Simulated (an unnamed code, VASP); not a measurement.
One calculation of Pd, two programs

```
Pd
1.0
     4.60493    0.00000    0.00000
    -2.30246    3.98799    0.00000
     0.00000    0.00000    2.73369
Pd
3
Direct
  0.00000 0.00000 0.00000
  0.33333 0.66667 0.50000
  0.66667 0.33333 0.50000
```

Alike in both runs: functional BLYP; k mesh 8 × 8 × 12; occupations fermi-dirac, width 0.1 eV; no spin polarisation.

The unnamed code relaxed the structure, and its values are those at the end. VASP's run is a single point on that final structure, the one shown.

|  | VASP | unnamed code |
| --- | --- | --- |
| version | VASP 6.6.1 | unnamed code |
| potentials or method | VASP PAW PBE potentials, release 64 (Pd) | plane waves (420 eV) with PAW, scalar-relativistic |
| plane-wave cutoff (eV) | 520 | 420 |
| valence electrons in the cell | 30 | 54 |

|  | VASP | unnamed code | unnamed code less VASP |
| --- | --- | --- | --- |
| pressure (GPa) | 0.2 | 0.0 | -0.23 |

VASP's potentials were made for PBE, not for BLYP. VASP's potentials hold 30 valence electrons a cell and the unnamed code's 54, so a difference there can come from the potentials and not from the codes.
